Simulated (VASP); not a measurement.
# TiS2 in VASP: single point with PBE

Aim: the single point of TiS2 with PBE.

Program: VASP 6.6.1. These are calculated values, not measurements. Logs are shortened: lines on timing, memory, paths and dates and some standing lists are left out, and cuts for length are marked.

**1. The cell of the first run**

The cell holds a slab with vacuum, 3 atoms: a = 3.354 Å, b = 3.354 Å, c = 25.660 Å, α = 90.00°, β = 90.00°, γ = 120.00°.

**2. Single point, PBE**

File INCAR:

```
SYSTEM = TiS2
  ALGO = Normal
  DIPOL = 0.5 0.5 0.361
  EDIFF = 1E-6
  ENCUT = 400
  GGA = PE
  GGA_COMPAT = .FALSE.
  IDIPOL = 3
  ISIF = 2
  ISMEAR = 0
  LASPH = .TRUE.
  LCHARG = .TRUE.
  LDIPOL = .TRUE.
  LELF = .TRUE.
  LREAL = .FALSE.
  LVACPOTAV = .TRUE.
  LVHAR = .TRUE.
  LWAVE = .FALSE.
  NBANDS = 19
  NELM = 120
  NELMDL = -8
  PREC = Accurate
  SIGMA = 0.04
```

File KPOINTS:

```
k-points
0
G
  12 12 1
  0 0 0
```

File POSCAR:

```
TiS2
1.0
    3.3540814725      0.0000000000      0.0000000000
   -1.6770407362      2.9047197615      0.0000000000
    0.0000000000      0.0000000000     25.6600000000
S Ti
2 1
Direct
    0.3333333333      0.6666666667      0.3052852619
    0.6666666667      0.3333333333      0.4167270929
    0.0000000000      0.0000000000      0.3608175442
```

Potentials or basis: VASP PAW PBE potentials, release 64 (S, Ti_sv).

Run with:

```sh
cat potpaw_PBE.64/S/POTCAR potpaw_PBE.64/Ti_sv/POTCAR > POTCAR
mpirun -np 1 vasp_std > vasp.out
```

OUTCAR:

```text
SYSTEM = TiS2
   EDIFF = 1E-6
   ENCUT = 400
   GGA = PE
   ISIF = 2
   ISMEAR = 0
   LASPH = .TRUE.
   LREAL = .FALSE.
   NELM = 120
   NELMDL = -8
   PREC = Accurate

 ion  position               nearest neighbor table
   1  0.333  0.667  0.305-   3 2.40   3 2.40   3 2.40
   2  0.667  0.333  0.417-   3 2.41   3 2.41   3 2.41
   3  0.000  0.000  0.361-   1 2.40   1 2.40   1 2.40   2 2.41   2 2.41   2 2.41

  LATTYP: Found a hexagonal cell.
 ALAT       =     3.3540814725
 C/A-ratio  =     7.6503806513

  Lattice vectors:

 A1 = (   3.3540814725,   0.0000000000,   0.0000000000)
 A2 = (  -1.6770407362,   2.9047197615,   0.0000000000)
 A3 = (   0.0000000000,   0.0000000000,  25.6600000000)

Analysis of symmetry for initial positions (statically):
=====================================================================
 Subroutine PRICEL returns:
 Original cell was already a primitive cell.

 Routine SETGRP: Setting up the symmetry group for a
 hexagonal supercell.

 Subroutine GETGRP returns: Found  6 space group operations
 (whereof  6 operations were pure point group operations)
 out of a pool of 24 trial point group operations.

The static configuration has the point symmetry C_3v.

Analysis of symmetry for dynamics (positions and initial velocities):
=====================================================================
 Subroutine PRICEL returns:
 Original cell was already a primitive cell.

 Routine SETGRP: Setting up the symmetry group for a
 hexagonal supercell.

 Subroutine GETGRP returns: Found  6 space group operations
 (whereof  6 operations were pure point group operations)
 out of a pool of 24 trial point group operations.

The dynamic configuration has the point symmetry C_3v.

 Subroutine INISYM returns: Found  6 space group operations
 (whereof  6 operations are pure point group operations),
 and found     1 'primitive' translations

----------------------------------------------------------------------------------------

                                     Primitive cell

  volume of cell :     249.9968

  direct lattice vectors                    reciprocal lattice vectors
     3.354081472  0.000000000  0.000000000     0.298144219  0.172133645  0.000000000
    -1.677040736  2.904719761  0.000000000     0.000000000  0.344267290  0.000000000
     0.000000000  0.000000000 25.660000000     0.000000000  0.000000000  0.038971161

[... 81 lines left out ...]
   EDIFFG = 0.1E-04   stopping-criterion for IOM
   NSW    =      0    number of steps for IOM
   IBRION =     -1    ionic relax: 0-MD 1-quasi-New 2-CG
   NFREE  =      0    steps in history (QN), initial steepest desc. (CG)
   ISIF   =      2    stress and relaxation
   ISYM   =      2    0-nonsym 1-usesym 2-fastsym
   POTIM  = 0.5000    time-step for ionic-motion
   TEBEG  =    0.0;   TEEND  =   0.0 temperature during run
   PSTRESS=    0.0 pullay stress
   NELECT =      24.0000    total number of electrons
   NUPDOWN=      -1.0000    fix difference up-down
   EMIN   =  10.00;   EMAX   =-10.00  energy-range for DOS
   EFERMI =   0.00;   METHOD = LEGACY
   ISMEAR =     0;   SIGMA  =   0.04  broadening in eV -4-tet -1-fermi 0-gaus
   EFERMI_NEDOS =   21; number of points for ismear=-14 and -15
   IALGO  =     38    algorithm
   IMIX   =      4    mixing-type and parameters
     AMIX     =   0.40;   BMIX     =  1.00
     AMIX_MAG =   1.60;   BMIX_MAG =  1.00
  volume/ion in A,a.u.               =      83.33       562.35
  Fermi-wavevector in a.u.,A,eV,Ry     =   0.749607  1.416552  7.645263  0.561911
  Thomas-Fermi vector in A             =   1.846166
   LORBIT       =      0    0 simple, 1 ext, 2 COOP (PROOUT), +10 PAW based schemes
   GGA     = PE    functional components
   LHFCALC =     F    Hartree Fock is set to
   AEXX    =    0.0000 exact exchange contribution
   IVDW    =     0    specifies the selected vdW correction
   LEPSILON=     F    determine dielectric tensor
   LRPA    =     F    only Hartree local field effects (RPA)
 non-spin polarized calculation
 Gauss-broadening in eV      SIGMA  =   0.04
  energy-cutoff  :      400.00
  volume of cell :      250.00
 maximum number of plane-waves:      4619
 NGX is ok and might be reduce to    24
   NGX = 11   NGY = 11   NGZ = 83

 dipolmoment           0.000000      0.000000     -0.000001 electrons x Angstroem

 number of electron      24.0000003 magnetization

 dipolmoment           0.000000      0.000000      0.001389 electrons x Angstroem

 Free energy of the ion-electron system (eV)
  ---------------------------------------------------
  ext. energy  EPLUGINS =         0.00000000
  ---------------------------------------------------
  free energy    TOTEN  =       -19.92939350 eV

  energy without entropy =      -19.92866287  energy(sigma->0) =      -19.92902818

 E-fermi :  -3.1414     XC(G=0):  -2.6943

 val. band max:       -3.1452810391   @ k =   0.5000   0.0000   0.0000
 cond. band min:      -3.0963228180   @ k =   0.4167   0.0000   0.0000
 fundamental gap:      0.0489582211
 Fermi energy:        -3.1413516060

 k-point     1 :       0.0000    0.0000    0.0000
  band No.  band energies     occupation
      1     -60.7491      2.00000
      2     -36.9934      2.00000
      3     -36.9337      2.00000
      4     -36.9337      2.00000
      5     -16.8408      2.00000
      6     -15.6199      2.00000
[... 395 lines left out ...]
      6     -15.0123      2.00000
[... 11 lines left out ...]
     18       4.5196      0.00000
     19       5.1727      0.00000

------------------------ aborting loop because EDIFF is reached ----------------------------------------

  FORCE on cell =-STRESS in cart. coord.  units (eV):
  Direction    XX          YY          ZZ          XY          YZ          ZX
  --------------------------------------------------------------------------------------
  -------------------------------------------------------------------------------------
  Total        1.2066561      1.2066561      0.5046904      0.0000000     -0.0000000     -0.0000000
  in kB        7.7332062      7.7332062      3.2344552      0.0000000     -0.0000000     -0.0000000
  external PRESSURE =       6.2336225 kB  Pullay stress =       0.0000000 kB

 VOLUME and BASIS-vectors are now :
 -----------------------------------------------------------------------------
  energy-cutoff  :      400.00
  volume of cell :      250.00
      direct lattice vectors                 reciprocal lattice vectors
     3.354081472  0.000000000  0.000000000     0.298144219  0.172133645  0.000000000
    -1.677040736  2.904719761  0.000000000     0.000000000  0.344267290  0.000000000
     0.000000000  0.000000000 25.660000000     0.000000000  0.000000000  0.038971161

 POSITION                                       TOTAL-FORCE (eV/Angst)
 -----------------------------------------------------------------------------------
     -0.00000      1.93648      7.83362         0.000000      0.000000     -0.249524
      1.67704      0.96824     10.69322         0.000000     -0.000000      0.174582
      0.00000      0.00000      9.25858        -0.000000      0.000000      0.074942
 -----------------------------------------------------------------------------------
    total drift:                               -0.000000     -0.000000      0.000904

  FREE ENERGIE OF THE ION-ELECTRON SYSTEM (eV)
  ---------------------------------------------------
  free  energy   TOTEN  =       -19.9293934967 eV

  energy  without entropy=      -19.9286628722  energy(sigma->0) =      -19.92902818

 vacuum level on the upper side and lower side of the slab         2.569         2.543
```

stdout:

```text
POSCAR found type information on POSCAR S Ti
 POSCAR found :  2 types and       3 ions
 scaLAPACK will be used
 LDA part: xc-table for (Slater+PW92), standard interpolation
 POSCAR, INCAR and KPOINTS ok, starting setup
 FFT: planning ... GRIDC
 FFT: planning ... GRID_SOFT
 FFT: planning ... GRID
 WAVECAR not read
 entering main loop
 -----------------------------------------------------------------------------
|                                                                             |
|           W    W    AA    RRRRR   N    N  II  N    N   GGGG   !!!           |
|           W    W   A  A   R    R  NN   N  II  NN   N  G    G  !!!           |
|           W    W  A    A  R    R  N N  N  II  N N  N  G       !!!           |
|           W WW W  AAAAAA  RRRRR   N  N N  II  N  N N  G  GGG   !            |
|           WW  WW  A    A  R   R   N   NN  II  N   NN  G    G                |
|           W    W  A    A  R    R  N    N  II  N    N   GGGG   !!!           |
|                                                                             |
|     Did not find any points to average over, which means that no vacuum     |
|     field-free region was found. Please increase the size of  your cell     |
|     in the dimension of the dipole correction to obtain accurate            |
|     workfunction values.                                                    |
|                                                                             |
 -----------------------------------------------------------------------------
```

It took 3.6 min on 1 thread of Intel Xeon 8259CL, shared host; peak memory 0.31 GiB.

What came out:

```yaml
Free_energy: -19.9294 eV
Largest_force: 0.250 eV/Å
Band_gap_on_the_k_mesh: zero (bands 12 and 13 overlap by 0.11 eV)
```

Forces in eV/Å, atoms in the order of the input:
```
S    0.000  0.000 -0.250
S    0.000  0.000  0.175
Ti   0.000  0.000  0.075
```

The gap in the log of VASP goes by the Fermi energy; the results here count the filled bands.